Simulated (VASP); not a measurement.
# Si (Fd-3m) in VASP: a series of runs, part 2 of 2

VASP 6.6.1. The steps go on from the part before.

## Step 3: Single point, PBE+D3(BJ) (18.13 Å³/atom)

This run uses another cell than the first one, of 18.13 Å³/atom.

INCAR

```
PREC = Accurate
ENCUT = 500
EDIFF = 1E-6
ISMEAR = 0
SIGMA = 0.02
LREAL = False
LASPH = True
NELM = 120
ALGO = Normal
ISIF = 2
LWAVE = False
LCHARG = False
GGA = PE
IVDW = 12
NBANDS = 11
GGA_COMPAT = False
```

KPOINTS

```
Automatic mesh
0
Gamma
  12 12 12
```

POSCAR

```
Si
1.0
    0.0000000000      2.6268691088      2.6268691088
    2.6268691088      0.0000000000      2.6268691088
    2.6268691088      2.6268691088      0.0000000000
Si
2
Direct
    0.7500000000      0.7500000000      0.7500000000
    0.5000000000      0.5000000000      0.5000000000
```

Potentials or basis: VASP PAW PBE potentials, release 64 (Si).

Started as:

```console
> cat potpaw_PBE.64/Si/POTCAR > POTCAR
> mpirun -np 1 vasp_std > vasp.out
```

OUTCAR:

```text
PREC = Accurate
   ENCUT = 500
   EDIFF = 1E-6
   ISMEAR = 0
   LREAL = False
   LASPH = True
   NELM = 120
   ISIF = 2
   GGA = PE
   IVDW = 12
 IVDW          = 12

 ion  position               nearest neighbor table
   1  0.750  0.750  0.750-   2 2.27   2 2.27   2 2.27   2 2.27
   2  0.500  0.500  0.500-   1 2.27   1 2.27   1 2.27   1 2.27

  LATTYP: Found a face centered cubic cell.
 ALAT       =     5.2537382176

  Lattice vectors:

 A1 = (   0.0000000000,   2.6268691088,   2.6268691088)
 A2 = (   2.6268691088,   0.0000000000,   2.6268691088)
 A3 = (   2.6268691088,   2.6268691088,   0.0000000000)

Analysis of symmetry for initial positions (statically):
=====================================================================
 Subroutine PRICEL returns:
 Original cell was already a primitive cell.

 Routine SETGRP: Setting up the symmetry group for a
 face centered cubic supercell.

 Subroutine GETGRP returns: Found 48 space group operations
 (whereof 24 operations were pure point group operations)
 out of a pool of 48 trial point group operations.

The static configuration has the point symmetry T_d .
 The point group associated with its full space group is O_h .

Analysis of symmetry for dynamics (positions and initial velocities):
=====================================================================
 Subroutine PRICEL returns:
 Original cell was already a primitive cell.

 Routine SETGRP: Setting up the symmetry group for a
 face centered cubic supercell.

 Subroutine GETGRP returns: Found 48 space group operations
 (whereof 24 operations were pure point group operations)
 out of a pool of 48 trial point group operations.

The dynamic configuration has the point symmetry T_d .
 The point group associated with its full space group is O_h .

 Subroutine INISYM returns: Found 48 space group operations
 (whereof 24 operations are pure point group operations),
 and found     1 'primitive' translations

----------------------------------------------------------------------------------------

                                     Primitive cell

  volume of cell :      36.2531

[... 117 lines left out ...]
   LEPSILON=     F    determine dielectric tensor
   LRPA    =     F    only Hartree local field effects (RPA)
 non-spin polarized calculation
 Gauss-broadening in eV      SIGMA  =   0.02
  energy-cutoff  :      500.00
  volume of cell :       36.25
 maximum number of plane-waves:       941
   NGX = 13   NGY = 13   NGZ = 13

 number of electron       7.9999999 magnetization

 Free energy of the ion-electron system (eV)
  ---------------------------------------------------
  ext. energy  EPLUGINS =         0.00000000
  ---------------------------------------------------
  free energy    TOTEN  =       -10.66984582 eV

  energy without entropy =      -10.66984582  energy(sigma->0) =      -10.66984582

 E-fermi :   7.0278     XC(G=0):  -9.8035

 val. band max:        6.8781953306   @ k =   0.0000   0.0000   0.0000
 cond. band min:       7.2546399889   @ k =   0.4167   0.4167   0.0000
 fundamental gap:      0.3764446583
 Fermi energy:         7.0277828008

 k-point     1 :       0.0000    0.0000    0.0000
  band No.  band energies     occupation
      1      -5.7936      2.00000
      2       6.8782      2.00000
      3       6.8782      2.00000
      4       6.8782      2.00000
      5       9.4780      0.00000
      6       9.4780      0.00000
      7       9.4780      0.00000
      8      11.4368      0.00000
      9      14.6402      0.00000
     10      14.6402      0.00000
     11      15.2483      0.00000
[... 309 lines left out ...]
 k-point    24 :      -0.4167    0.1667    0.0000
  band No.  band energies     occupation
      1      -2.9066      2.00000
      2      -0.3153      2.00000
      3       3.6566      2.00000
      4       5.1471      2.00000
      5       9.0829      0.00000
      6      11.1944      0.00000
      7      11.3206      0.00000
      8      15.2477      0.00000
      9      15.8903      0.00000
     10      15.9023      0.00000
     11      18.5577      0.00000

 [... further k-points ...]

------------------------ aborting loop because EDIFF is reached ----------------------------------------

 Edisp (eV)   -0.69519

 E8    (eV) :    -0.2887

  FORCE on cell =-STRESS in cart. coord.  units (eV):
  Direction    XX          YY          ZZ          XY          YZ          ZX
  --------------------------------------------------------------------------------------
  -------------------------------------------------------------------------------------
  Total       2.40641     2.40641     2.40641    -0.00000     0.00000    -0.00000
  in kB     106.34947   106.34947   106.34947    -0.00000     0.00000    -0.00000
  external pressure =      106.35 kB  Pullay stress =        0.00 kB

 VOLUME and BASIS-vectors are now :
 -----------------------------------------------------------------------------
  energy-cutoff  :      500.00
  volume of cell :       36.25
      direct lattice vectors                 reciprocal lattice vectors
     0.000000000  2.626869109  2.626869109    -0.190340660  0.190340660  0.190340660
     2.626869109  0.000000000  2.626869109     0.190340660 -0.190340660  0.190340660
     2.626869109  2.626869109  0.000000000     0.190340660  0.190340660 -0.190340660

 POSITION                                       TOTAL-FORCE (eV/Angst)
 -----------------------------------------------------------------------------------
      3.94030      3.94030      3.94030         0.000000     -0.000000      0.000000
      2.62687      2.62687      2.62687        -0.000000      0.000000     -0.000000
 -----------------------------------------------------------------------------------
    total drift:                                0.000000      0.000000     -0.000000

  FREE ENERGIE OF THE ION-ELECTRON SYSTEM (eV)
  ---------------------------------------------------
  free  energy   TOTEN  =       -11.3650367911 eV

  energy  without entropy=      -11.3650367911  energy(sigma->0) =      -11.36503679
```

OSZICAR:

```text
N       E                     dE             d eps       ncg     rms          rms(c)
DAV:   1     0.768276680408E+01    0.76828E+01   -0.33064E+03  1584   0.576E+02
DAV:   2    -0.103936641131E+02   -0.18076E+02   -0.17228E+02  2068   0.867E+01
DAV:   3    -0.109111107200E+02   -0.51745E+00   -0.51595E+00  2021   0.129E+01
DAV:   4    -0.109147367841E+02   -0.36261E-02   -0.36256E-02  1867   0.137E+00
DAV:   5    -0.109147690167E+02   -0.32233E-04   -0.32232E-04  2002   0.118E-01    0.555E+00
DAV:   6    -0.107421621582E+02    0.17261E+00   -0.10670E-01  1761   0.134E+00    0.342E+00
DAV:   7    -0.106685179246E+02    0.73644E-01   -0.18893E-01  1801   0.190E+00    0.300E-01
DAV:   8    -0.106696553102E+02   -0.11374E-02   -0.73330E-03  1824   0.474E-01    0.912E-02
DAV:   9    -0.106698199717E+02   -0.16466E-03   -0.15308E-04  1987   0.806E-02    0.669E-02
DAV:  10    -0.106698458118E+02   -0.25840E-04   -0.23203E-05  1842   0.279E-02    0.105E-02
DAV:  11    -0.106698458221E+02   -0.10242E-07   -0.19680E-06  1929   0.731E-03
   1 F= -.11365037E+02 E0= -.11365037E+02  d E =-.993427E-29
```

Run time: 16 s. Hardware: 1 thread of Intel Xeon 8481C, shared host; peak memory 0.17 GiB.

Results:

```yaml
Free_energy: -11.3650 eV
Pressure: 10.6 GPa
Band_gap_on_the_k_mesh: 0.38 eV (least direct gap 2.60 eV)
Dispersion_energy_per_atom: -0.348 eV
```

Caveat: the cell stands under pressure.

## Step 4: Relaxation of cell and atoms, PBE+D3(BJ)

INCAR

```
PREC = Accurate
ENCUT = 500
EDIFF = 1E-7
ISMEAR = 0
SIGMA = 0.02
LREAL = F
LASPH = T
NELM = 120
ALGO = Normal
ISIF = 3
LWAVE = F
LCHARG = F
GGA = PE
IVDW = 12
IBRION = 2
NSW = 100
EDIFFG = -0.002
GGA_COMPAT = F
NELMIN = 4
```

KPOINTS

```
regular mesh
0
Gamma
  10 10 10
```

POSCAR

```
Si
1.0
    0.0000000000      2.7135600000      2.7135600000
    2.7135600000      0.0000000000      2.7135600000
    2.7135600000      2.7135600000      0.0000000000
Si
2
Direct
    0.7500000000      0.7500000000      0.7500000000
    0.5000000000      0.5000000000      0.5000000000
```

Potentials or basis: VASP PAW PBE potentials, release 64 (Si).

Started as:

```console
> cat potpaw_PBE.64/Si/POTCAR > POTCAR
> mpirun -np 1 vasp_std > vasp.out
```

OUTCAR:

```text
PREC = Accurate
   ENCUT = 500
   EDIFF = 1E-7
   ISMEAR = 0
   LREAL = F
   LASPH = T
   NELM = 120
   ISIF = 3
   GGA = PE
   IVDW = 12
   IBRION = 2
   NSW = 100
   EDIFFG = -0.002
   NELMIN = 4
 IVDW          = 12

 ion  position               nearest neighbor table
   1  0.750  0.750  0.750-   2 2.35   2 2.35   2 2.35   2 2.35
   2  0.500  0.500  0.500-   1 2.35   1 2.35   1 2.35   1 2.35

  LATTYP: Found a face centered cubic cell.
 ALAT       =     5.4271200000

  Lattice vectors:

 A1 = (   0.0000000000,   2.7135600000,   2.7135600000)
 A2 = (   2.7135600000,   0.0000000000,   2.7135600000)
 A3 = (   2.7135600000,   2.7135600000,   0.0000000000)

Analysis of symmetry for initial positions (statically):
=====================================================================
 Subroutine PRICEL returns:
 Original cell was already a primitive cell.

 Routine SETGRP: Setting up the symmetry group for a
 face centered cubic supercell.

 Subroutine GETGRP returns: Found 48 space group operations
 (whereof 24 operations were pure point group operations)
 out of a pool of 48 trial point group operations.

The static configuration has the point symmetry T_d .
 The point group associated with its full space group is O_h .

Analysis of symmetry for dynamics (positions and initial velocities):
=====================================================================
 Subroutine PRICEL returns:
 Original cell was already a primitive cell.

 Routine SETGRP: Setting up the symmetry group for a
 face centered cubic supercell.

 Subroutine GETGRP returns: Found 48 space group operations
 (whereof 24 operations were pure point group operations)
 out of a pool of 48 trial point group operations.

The dynamic configuration has the point symmetry T_d .
 The point group associated with its full space group is O_h .

 Subroutine INISYM returns: Found 48 space group operations
 (whereof 24 operations are pure point group operations),
 and found     1 'primitive' translations

[... 103 lines left out ...]
   TEBEG  =    0.0;   TEEND  =   0.0 temperature during run
   PSTRESS=    0.0 pullay stress
   NELECT =       8.0000    total number of electrons
   NUPDOWN=      -1.0000    fix difference up-down
   EMIN   =  10.00;   EMAX   =-10.00  energy-range for DOS
   EFERMI =   0.00;   METHOD = LEGACY
   ISMEAR =     0;   SIGMA  =   0.02  broadening in eV -4-tet -1-fermi 0-gaus
   EFERMI_NEDOS =   21; number of points for ismear=-14 and -15
   IALGO  =     38    algorithm
   IMIX   =      4    mixing-type and parameters
     AMIX     =   0.40;   BMIX     =  1.00
     AMIX_MAG =   1.60;   BMIX_MAG =  1.00
  volume/ion in A,a.u.               =      19.98       134.84
  Fermi-wavevector in a.u.,A,eV,Ry     =   0.957684  1.809760 12.478691  0.917158
  Thomas-Fermi vector in A             =   2.086724
   LORBIT       =      0    0 simple, 1 ext, 2 COOP (PROOUT), +10 PAW based schemes
   GGA     = PE    functional components
   LHFCALC =     F    Hartree Fock is set to
   AEXX    =    0.0000 exact exchange contribution
   IVDW    =    12    specifies the selected vdW correction
   LEPSILON=     F    determine dielectric tensor
   LRPA    =     F    only Hartree local field effects (RPA)
 conjugate gradient relaxation of ions
 non-spin polarized calculation
 Gauss-broadening in eV      SIGMA  =   0.02
  energy-cutoff  :      500.00
  volume of cell :       39.96
 maximum number of plane-waves:      1031
   NGX = 13   NGY = 13   NGZ = 13

--------------------------------------- Ionic step        1  -------------------------------------------

 number of electron       8.0000001 magnetization

 Free energy of the ion-electron system (eV)
  ---------------------------------------------------
  ext. energy  EPLUGINS =         0.00000000
  ---------------------------------------------------
  free energy    TOTEN  =       -10.84311303 eV

  energy without entropy =      -10.84311303  energy(sigma->0) =      -10.84311303

------------------------ aborting loop because EDIFF is reached ----------------------------------------

 Edisp (eV)   -0.62955

 E8    (eV) :    -0.2610
[... 71 lines left out ...]
--------------------------------------- Ionic step        3  -------------------------------------------

 number of electron       8.0000001 magnetization

 Free energy of the ion-electron system (eV)
  ---------------------------------------------------
  ext. energy  EPLUGINS =         0.00000000
  ---------------------------------------------------
  free energy    TOTEN  =       -10.84073529 eV

  energy without entropy =      -10.84073529  energy(sigma->0) =      -10.84073529

 E-fermi :   6.0314     XC(G=0):  -9.4328

 val. band max:        5.8876840957   @ k =   0.0000   0.0000   0.0000
 cond. band min:       6.4587883755   @ k =   0.4000   0.4000   0.0000
 fundamental gap:      0.5711042798
 Fermi energy:         6.0314179006

 k-point     1 :       0.0000    0.0000    0.0000
  band No.  band energies     occupation
      1      -6.1116      2.00000
      2       5.8877      2.00000
      3       5.8877      2.00000
      4       5.8877      2.00000
      5       8.4558      0.00000
      6       8.4558      0.00000
      7       8.4558      0.00000
      8       9.3319      0.00000
[... 243 lines left out ...]
 k-point    24 :       0.4000    0.3000    0.0000
  band No.  band energies     occupation
      1      -3.9378      2.00000
      2       0.4623      2.00000
      3       3.0172      2.00000
      4       3.4421      2.00000
      5       6.9312      0.00000
      6       8.1270      0.00000
      7      12.8747      0.00000
      8      12.9817      0.00000

 [... further k-points ...]

------------------------ aborting loop because EDIFF is reached ----------------------------------------

 Edisp (eV)   -0.63212

 E8    (eV) :    -0.2621
[... 25 lines left out ...]
  FREE ENERGIE OF THE ION-ELECTRON SYSTEM (eV)
  ---------------------------------------------------
  free  energy   TOTEN  =       -11.4728506321 eV

  energy  without entropy=      -11.4728506321  energy(sigma->0) =      -11.47285063

 reached required accuracy - stopping structural energy minimisation
```

CONTCAR:

```text
Si
   1.00000000000000
    -0.0000000000000000    2.7098544203652168    2.7098544203652168
     2.7098544203652168    0.0000000000000000    2.7098544203652168
     2.7098544203652168    2.7098544203652168    0.0000000000000000
  Si
     2
Direct
     0.7500000000000000    0.7500000000000000    0.7500000000000000
     0.5000000000000000    0.5000000000000000    0.5000000000000000

  0.00000000E+00  0.00000000E+00  0.00000000E+00
  0.00000000E+00  0.00000000E+00  0.00000000E+00
```

Wall time 24 s (1 thread of Intel Xeon 8481C, shared host); peak memory 0.16 GiB.

What came out:

| Property | Result |
| --- | --- |
| Free energy | -11.4729 eV |
| Relaxed volume | 19.90 Å³/atom |
| Relaxed cell | a = 3.832 Å, b = 3.832 Å, c = 3.832 Å, α = 60.00°, β = 60.00°, γ = 60.00° |
| Space group after relaxing (to 0.1 Å) | Fd-3m (No. 227) |
| Energy gained by relaxing | 0.1 meV/atom |
| Ionic steps | 3 |
| Pressure after relaxing | 0.0 GPa |
| Band gap on the k mesh | 0.57 eV (least direct gap 2.57 eV) |
| Dispersion energy per atom | -0.316 eV |

The path:
| step | energy change (eV) | largest force (eV/Å) | pressure (GPa) | volume (Å³) |
| --- | --- | --- | --- | --- |
| 1 | 0.0000 | 0.0000 | -0.37 | 39.96 |
| 2 | -0.0001 | 0.0000 | 0.24 | 39.70 |
| 3 | -0.0002 | 0.0000 | 0.01 | 39.80 |

Final structure:
```xyz
2
Lattice="0.0000 2.7099 2.7099 2.7099 0.0000 2.7099 2.7099 2.7099 0.0000" Properties=species:S:1:pos:R:3 pbc="T T T"
Si    4.0648    4.0648    4.0648
Si    2.7099    2.7099    2.7099
```

Levels at points of the mesh, in eV from the valence-band top:
| k point | band 2 | band 3 | band 4 | band 5 | band 6 | band 7 |
| --- | --- | --- | --- | --- | --- | --- |
| (0.00, 0.00, 0.00) | 0.00 | 0.00 | 0.00 | 2.57 | 2.57 | 2.57 |
| (0.50, 0.00, 0.00) | -6.99 | -1.20 | -1.20 | 1.56 | 3.34 | 3.34 |
| (0.50, 0.50, 0.00) | -7.83 | -2.86 | -2.86 | 0.70 | 0.70 | 10.17 |

## Step 5: The runs side by side

```csv
task,cell,k mesh,smearing,gap on the mesh (eV),pressure (GPa)
single point,"a = 3.838 Å, angles 60.0°, 2 atoms",6 × 6 × 6,gaussian 0.1 eV,0.70,-0.3
single point,"a = 3.715 Å, angles 60.0°, 2 atoms",12 × 12 × 12,gaussian 0.02 eV,0.38,10.6
relaxation of cell and atoms,"relaxed from a = 3.838 Å, angles 60.0°, 2 atoms",10 × 10 × 10,gaussian 0.02 eV,0.57,0.0
```

Alike in all rows: level PBE+D3(BJ); potentials or basis VASP PAW PBE potentials, release 64 (Si); no spin polarisation; cutoff (eV) 500.

Caveats: the cell stands under pressure (at least some runs).

Absolute energies hang on the potentials; compare differences alone.
